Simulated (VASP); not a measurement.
# LiNbO3 (R-3) in VASP: further runs

The runs below take LiNbO3 through single point, with PBEsol.

Program: VASP 6.6.1. These are calculated values, not measurements. Logs are shortened: lines on timing, memory, paths and dates and some standing lists are left out, and cuts for length are marked.

**1. The cell of the first run**

Symmetry: R-3, No. 148, trigonal system. Conventional cell: a = 5.195 Å, b = 5.195 Å, c = 14.182 Å, α = 90.00°, β = 90.00°, γ = 120.00°. Within 2.8 Å of Li (site symmetry 3) lie 6 O at 2.14 to 2.24 Å. Within 2.5 Å of Nb (site symmetry 3) lie 6 O at 1.89 to 2.12 Å. O (site symmetry 1) has 2 Nb at 1.89 to 2.12 Å and 2 Li at 2.14 to 2.24 Å within 2.5 Å.

**2. Single point, PBEsol**

Contents of INCAR:

```
SYSTEM = LiNbO3
ALGO = Normal ; EDIFF = 1E-6
ENCUT = 520 ; GGA = PS
ISIF = 2 ; ISMEAR = 0
LASPH = .True. ; LCHARG = .False.
LREAL = .False. ; LWAVE = .False.
NBANDS = 45 ; NELM = 80
PREC = Accurate ; SIGMA = 0.02
```

Contents of KPOINTS:

```
k-points
0
Gamma
  6 6 6
  0 0 0
```

Contents of POSCAR:

```
LiNbO3
1.0
    2.5975988593      1.4997244007      4.7274726685
   -2.5975988593      1.4997244007      4.7274726685
    0.0000000000     -2.9994488014      4.7274726685
Li Nb O
2 2 6
Direct
    0.3567353743      0.3567353743      0.3567353743
    0.6432646257      0.6432646257      0.6432646257
    0.1444761263      0.1444761263      0.1444761263
    0.8555238737      0.8555238737      0.8555238737
    0.5610633376      0.9568814085      0.2156838006
    0.2156838006      0.5610633376      0.9568814085
    0.9568814085      0.2156838006      0.5610633376
    0.4389366624      0.0431185915      0.7843161994
    0.7843161994      0.4389366624      0.0431185915
    0.0431185915      0.7843161994      0.4389366624
```

Potentials or basis: VASP PAW PBE potentials, release 64 (Li_sv, Nb_sv, O).

The run is started by

```sh
$ cat potpaw_PBE.64/Li_sv/POTCAR potpaw_PBE.64/Nb_sv/POTCAR potpaw_PBE.64/O/POTCAR > POTCAR
$ mpirun -np 1 vasp_std > vasp.out
```

OUTCAR:

```text
SYSTEM = LiNbO3
   EDIFF = 1E-6
   ENCUT = 520
   GGA = PS
   ISIF = 2
   ISMEAR = 0
   LASPH = .True.
   LREAL = .False.
   NELM = 80
   PREC = Accurate

 ion  position               nearest neighbor table
   1  0.357  0.357  0.357-  10 2.14   8 2.14   9 2.14   5 2.24   6 2.24   7 2.24
   2  0.643  0.643  0.643-   7 2.14   5 2.14   6 2.14   8 2.24   9 2.24  10 2.24
   3  0.144  0.144  0.144-   9 1.89   8 1.89  10 1.89   5 2.12   6 2.12   7 2.12
   4  0.856  0.856  0.856-   6 1.89   5 1.89   7 1.89   8 2.12   9 2.12  10 2.12
   5  0.561  0.957  0.216-   4 1.89   3 2.12   2 2.14   1 2.24
   6  0.216  0.561  0.957-   4 1.89   3 2.12   2 2.14   1 2.24
   7  0.957  0.216  0.561-   4 1.89   3 2.12   2 2.14   1 2.24
   8  0.439  0.043  0.784-   3 1.89   4 2.12   1 2.14   2 2.24
   9  0.784  0.439  0.043-   3 1.89   4 2.12   1 2.14   2 2.24
  10  0.043  0.784  0.439-   3 1.89   4 2.12   1 2.14   2 2.24

  LATTYP: Found a trigonal (rhomboedric) cell.
 ALAT       =     5.5987222599
 COS(alpha) =     0.5694770394

  Lattice vectors:

 A1 = (   2.5975988593,   1.4997244007,   4.7274726685)
 A2 = (  -2.5975988593,   1.4997244007,   4.7274726685)
 A3 = (   0.0000000000,  -2.9994488014,   4.7274726685)

Analysis of symmetry for initial positions (statically):
=====================================================================
 Subroutine PRICEL returns:
 Original cell was already a primitive cell.

 Routine SETGRP: Setting up the symmetry group for a
 trigonal (rhombohedral) supercell.

 Subroutine GETGRP returns: Found  6 space group operations
 (whereof  6 operations were pure point group operations)
 out of a pool of 12 trial point group operations.

The static configuration has the point symmetry S_6 .

Analysis of symmetry for dynamics (positions and initial velocities):
=====================================================================
 Subroutine PRICEL returns:
 Original cell was already a primitive cell.

 Routine SETGRP: Setting up the symmetry group for a
 trigonal (rhombohedral) supercell.

 Subroutine GETGRP returns: Found  6 space group operations
 (whereof  6 operations were pure point group operations)
 out of a pool of 12 trial point group operations.

The dynamic configuration has the point symmetry S_6 .

 Subroutine INISYM returns: Found  6 space group operations
 (whereof  6 operations are pure point group operations),
 and found     1 'primitive' translations

----------------------------------------------------------------------------------------

                                     Primitive cell

  volume of cell :     110.5004

  direct lattice vectors                    reciprocal lattice vectors
     2.597598859  1.499724401  4.727472668     0.192485456  0.111131530  0.070509838
    -2.597598859  1.499724401  4.727472668    -0.192485456  0.111131530  0.070509838
     0.000000000 -2.999448801  4.727472668     0.000000000 -0.222263059  0.070509838

  length of vectors
     5.598722260  5.598722260  5.598722260     0.233179126  0.233179126  0.233179126

  position of ions in fractional coordinates (direct lattice)
     0.356735374  0.356735374  0.356735374
     0.643264626  0.643264626  0.643264626
     0.144476126  0.144476126  0.144476126
     0.855523874  0.855523874  0.855523874
     0.561063338  0.956881409  0.215683801
     0.215683801  0.561063338  0.956881409
     0.956881409  0.215683801  0.561063338
     0.438936662  0.043118591  0.784316199
     0.784316199  0.438936662  0.043118591
     0.043118591  0.784316199  0.438936662

  ion indices of the primitive-cell ions
   primitive index   ion index
                 1           1
                 2           2
                 3           3
                 4           4
                 5           5
                 6           6
                 7           7
                 8           8
                 9           9
                10          10

----------------------------------------------------------------------------------------

 KPOINTS: k-points

Automatic generation of k-mesh.
 Grid dimensions read from file:
 generate k-points for:    6    6    6

 Generating k-lattice:

  Cartesian coordinates                     Fractional coordinates (reciprocal lattice)
     0.032080909  0.018521922  0.011751640     0.166666667 -0.000000000  0.000000000
    -0.032080909  0.018521922  0.011751640    -0.000000000  0.166666667  0.000000000
     0.000000000 -0.037043843  0.011751640     0.000000000  0.000000000  0.166666667

  Length of vectors
     0.038863188  0.038863188  0.038863188

  Shift w.r.t. Gamma in fractional coordinates (k-lattice)
     0.000000000  0.000000000  0.000000000

 Subroutine IBZKPT returns following result:
 ===========================================

 Found     40 irreducible k-points:

 Following reciprocal coordinates:
            Coordinates               Weight
  0.000000  0.000000  0.000000      1.000000
  0.166667  0.000000 -0.000000      6.000000
  0.333333 -0.000000 -0.000000      6.000000
  0.500000  0.000000  0.000000      3.000000
  0.166667  0.166667  0.000000      6.000000
  0.333333  0.166667  0.000000      6.000000
[... 16 lines left out ...]
  0.333333  0.333333  0.166667      6.000000
  0.500000  0.333333  0.166667      6.000000
 [... further k-points ...]
   k-points           NKPTS =     40   k-points in BZ     NKDIM =     40   number of bands    NBANDS=     45
   number of dos      NEDOS =    301   number of ions     NIONS =     10
   total plane-waves  NPLWV =  74088
   dimension x,y,z NGX =    42 NGY =   42 NGZ =   42
   dimension x,y,z NGXF=    84 NGYF=   84 NGZF=   84
   ions per type =               2   2   6
   NGX,Y,Z   is equivalent  to a cutoff of  12.47, 12.47, 12.47 a.u.
   NGXF,Y,Z  is equivalent  to a cutoff of  24.94, 24.94, 24.94 a.u.
 SYSTEM =  LiNbO3
   PREC   = accura    normal or accurate (medium, high low for compatibility)
   ISTART =      0    job   : 0-new  1-cont  2-samecut
   ICHARG =      2    charge: 1-file 2-atom 10-const
   ISPIN  =      1    spin polarized calculation?
   LNONCOLLINEAR =      F non collinear calculations
   LSORBIT =      F    spin-orbit coupling
   LASPH  =      T    aspherical Exc in radial PAW
   ENCUT  =  520.0 eV  38.22 Ry    6.18 a.u.  10.41 10.41 10.41*2*pi/ulx,y,z
   NELM   =     80;   NELMIN=  2; NELMDL= -5     # of ELM steps
   EDIFF  = 0.1E-05   stopping-criterion for ELM
   LREAL  =      F    real-space projection
   EDIFFG = 0.1E-04   stopping-criterion for IOM
   NSW    =      0    number of steps for IOM
   IBRION =     -1    ionic relax: 0-MD 1-quasi-New 2-CG
   NFREE  =      0    steps in history (QN), initial steepest desc. (CG)
   ISIF   =      2    stress and relaxation
   ISYM   =      2    0-nonsym 1-usesym 2-fastsym
   POTIM  = 0.5000    time-step for ionic-motion
   TEBEG  =    0.0;   TEEND  =   0.0 temperature during run
   PSTRESS=    0.0 pullay stress
   NELECT =      68.0000    total number of electrons
   NUPDOWN=      -1.0000    fix difference up-down
   EMIN   =  10.00;   EMAX   =-10.00  energy-range for DOS
   EFERMI =   0.00;   METHOD = LEGACY
   ISMEAR =     0;   SIGMA  =   0.02  broadening in eV -4-tet -1-fermi 0-gaus
   EFERMI_NEDOS =   21; number of points for ismear=-14 and -15
   IALGO  =     38    algorithm
   IMIX   =      4    mixing-type and parameters
     AMIX     =   0.40;   BMIX     =  1.00
     AMIX_MAG =   1.60;   BMIX_MAG =  1.00
  volume/ion in A,a.u.               =      11.05        74.57
  Fermi-wavevector in a.u.,A,eV,Ry     =   1.392483  2.631411 26.381813  1.939009
  Thomas-Fermi vector in A             =   2.516221
   LORBIT       =      0    0 simple, 1 ext, 2 COOP (PROOUT), +10 PAW based schemes
   GGA     = PS    functional components
   LHFCALC =     F    Hartree Fock is set to
   AEXX    =    0.0000 exact exchange contribution
   IVDW    =     0    specifies the selected vdW correction
   LEPSILON=     F    determine dielectric tensor
   LRPA    =     F    only Hartree local field effects (RPA)
 non-spin polarized calculation
 Gauss-broadening in eV      SIGMA  =   0.02
  energy-cutoff  :      520.00
  volume of cell :      110.50
 maximum number of plane-waves:      3006
 NGX is ok and might be reduce to    42
   NGX = 21   NGY = 21   NGZ = 21

 number of electron      67.9999998 magnetization

 Free energy of the ion-electron system (eV)
  ---------------------------------------------------
  ext. energy  EPLUGINS =         0.00000000
  ---------------------------------------------------
  free energy    TOTEN  =       -83.19016388 eV

  energy without entropy =      -83.19016388  energy(sigma->0) =      -83.19016388

 E-fermi :   3.0071     XC(G=0): -10.7645

 val. band max:        2.9144099012   @ k =  -0.3333  -0.3333   0.1667
 cond. band min:       6.8779221964   @ k =  -0.3333   0.1667   0.1667
 fundamental gap:      3.9635122952
 Fermi energy:         3.0070542986

 k-point     1 :       0.0000    0.0000    0.0000
  band No.  band energies     occupation
      1     -50.9468      2.00000
      2     -50.8571      2.00000
      3     -38.8725      2.00000
      4     -38.8614      2.00000
      5     -27.4963      2.00000
      6     -27.4963      2.00000
[... 37 lines left out ...]
     44      11.7302      0.00000
     45      11.7303      0.00000

 k-point     2 :       0.1667    0.0000   -0.0000
  band No.  band energies     occupation
      1     -50.9415      2.00000
      2     -50.8625      2.00000
      3     -38.8718      2.00000
      4     -38.8620      2.00000
      5     -27.5088      2.00000
      6     -27.4798      2.00000
[... 37 lines left out ...]
     44      11.7269      0.00000
     45      11.7531      0.00000

 k-point     3 :       0.3333   -0.0000   -0.0000
  band No.  band energies     occupation
      1     -50.9280      2.00000
      2     -50.8761      2.00000
      3     -38.8702      2.00000
      4     -38.8637      2.00000
      5     -27.5316      2.00000
      6     -27.4382      2.00000
[... 997 lines left out ...]
     44      11.6112      0.00000
     45      11.7790      0.00000

 k-point    24 :       0.5000    0.3333    0.1667
  band No.  band energies     occupation
      1     -50.9317      2.00000
      2     -50.8724      2.00000
      3     -38.8706      2.00000
      4     -38.8633      2.00000
      5     -27.5313      2.00000
      6     -27.4451      2.00000
[... 37 lines left out ...]
     44      11.5980      0.00000
     45      11.8186      0.00000

 [... further k-points ...]
[... 5 lines left out ...]
  --------------------------------------------------------------------------------------
  -------------------------------------------------------------------------------------
  Total       -0.1104344     -0.1104344     -0.1615212      0.0000002      0.0000000      0.0000000
  in kB       -1.6012211     -1.6012211     -2.3419423      0.0000032      0.0000000      0.0000000
  external PRESSURE =      -1.8481282 kB  Pullay stress =       0.0000000 kB

 VOLUME and BASIS-vectors are now :
 -----------------------------------------------------------------------------
  energy-cutoff  :      520.00
  volume of cell :      110.50
      direct lattice vectors                 reciprocal lattice vectors
     2.597598859  1.499724401  4.727472668     0.192485456  0.111131530  0.070509838
    -2.597598859  1.499724401  4.727472668    -0.192485456  0.111131530  0.070509838
     0.000000000 -2.999448801  4.727472668     0.000000000 -0.222263059  0.070509838

 POSITION                                       TOTAL-FORCE (eV/Angst)
 -----------------------------------------------------------------------------------
      0.00000      0.00000      5.05937         0.000000      0.000000     -0.001520
      0.00000      0.00000      9.12305         0.000000      0.000000      0.001520
      0.00000      0.00000      2.04902         0.000000      0.000000      0.020075
      0.00000      0.00000     12.13340         0.000000      0.000000     -0.020075
     -1.02818      1.62957      8.19568        -0.005849     -0.006806      0.002686
     -0.89716     -1.70521      8.19568         0.008818     -0.001662      0.002686
      1.92533      0.07564      8.19568        -0.002969      0.008468      0.002686
      1.02818     -1.62957      5.98674         0.005849      0.006806     -0.002686
      0.89716      1.70521      5.98674        -0.008818      0.001662     -0.002686
     -1.92533     -0.07564      5.98674         0.002969     -0.008468     -0.002686
 -----------------------------------------------------------------------------------
    total drift:                                0.000000     -0.000000      0.000000

  FREE ENERGIE OF THE ION-ELECTRON SYSTEM (eV)
  ---------------------------------------------------
  free  energy   TOTEN  =       -83.1901638828 eV

  energy  without entropy=      -83.1901638828  energy(sigma->0) =      -83.19016388
```

Wall time 8.6 min (1 thread of Intel Xeon Platinum 8259CL at 2.50GHz (Skylake/Cascade Lake), shared host); peak memory 0.34 GiB.

Results:

- Free energy: -83.1902 eV
- Largest force: 0.020 eV/Å
- Band gap on the k mesh: 3.96 eV, indirect (least direct gap 3.97 eV)

Forces on the atoms (eV/Å):
```
Li   0.000  0.000 -0.002
Li   0.000  0.000  0.002
Nb   0.000  0.000  0.020
Nb   0.000  0.000 -0.020
O   -0.006 -0.007  0.003
O    0.009 -0.002  0.003
O   -0.003  0.008  0.003
O    0.006  0.007 -0.003
O   -0.009  0.002 -0.003
O    0.003 -0.008 -0.003
```

Caveat: the cutoff is under 1.25 times the usual one of these potentials, so pressure, stress and relaxed cells hold a basis-set (Pulay) error; the PAW data sets were made with another functional, which shifts forces and pressure a little.

**3. Single point, PBEsol**

Contents of INCAR:

```
PREC     = Accurate       # precision mode
ENCUT    = 520            # plane-wave cutoff, eV
EDIFF    = 1E-7           # SCF threshold, eV
ISMEAR   = 0              # smearing method
SIGMA    = 0.02           # smearing width, eV
LREAL    = False          # projectors in reciprocal space
LASPH    = True           # aspherical terms in the spheres
NELM     = 80             # most SCF steps
ALGO     = Normal         # electronic algorithm
ISIF     = 2              # what is computed and relaxed
LWAVE    = False          # write WAVECAR
LCHARG   = False          # write CHGCAR
GGA      = PS             # functional
NBANDS   = 45             # bands
```

Contents of KPOINTS:

```
regular mesh
0
Gamma
  6 6 6
```

POSCAR is that of step 2.

Potentials or basis: VASP PAW PBE potentials, release 64 (Li_sv, Nb_sv, O).

The run is started by

```sh
$ cat potpaw_PBE.64/Li_sv/POTCAR potpaw_PBE.64/Nb_sv/POTCAR potpaw_PBE.64/O/POTCAR > POTCAR
$ mpirun -np 1 vasp_std > vasp.out
```

Wall time 7.8 min (1 thread of Intel Xeon Platinum 8259CL at 2.50GHz (Skylake/Cascade Lake), shared host); peak memory 0.34 GiB.

It converged, with:

| Property | Result |
| --- | --- |
| Free energy | -83.1902 eV |
| Largest force | 0.020 eV/Å |
| Band gap on the k mesh | 3.96 eV, indirect (least direct gap 3.97 eV) |

Forces in eV/Å, atoms in the order of the input:
```
Li   0.000  0.000 -0.001
Li   0.000  0.000  0.001
Nb   0.000  0.000  0.020
Nb   0.000  0.000 -0.020
O   -0.006 -0.007  0.003
O    0.009 -0.002  0.003
O   -0.003  0.008  0.003
O    0.006  0.007 -0.003
O   -0.009  0.002 -0.003
O    0.003 -0.008 -0.003
```

Levels at points of the mesh, in eV from the valence-band top:
```tsv
k point	band 31	band 32	band 33	band 34	band 35	band 36	band 37	band 38
(0.00, 0.00, 0.00)	-0.47	-0.35	-0.21	-0.21	4.42	4.71	4.88	4.88
(0.50, 0.00, 0.00)	-0.38	-0.24	-0.18	-0.12	3.99	4.09	4.72	4.96
(0.50, 0.50, 0.00)	-0.42	-0.31	-0.21	-0.05	3.98	4.45	4.74	4.94
(0.50, 0.50, 0.50)	-0.33	-0.33	-0.33	-0.33	4.36	4.90	4.90	5.02
```

Caveat: the cutoff is under 1.25 times the usual one of these potentials, so pressure, stress and relaxed cells hold a basis-set (Pulay) error; the PAW data sets were made with another functional, which shifts forces and pressure a little.
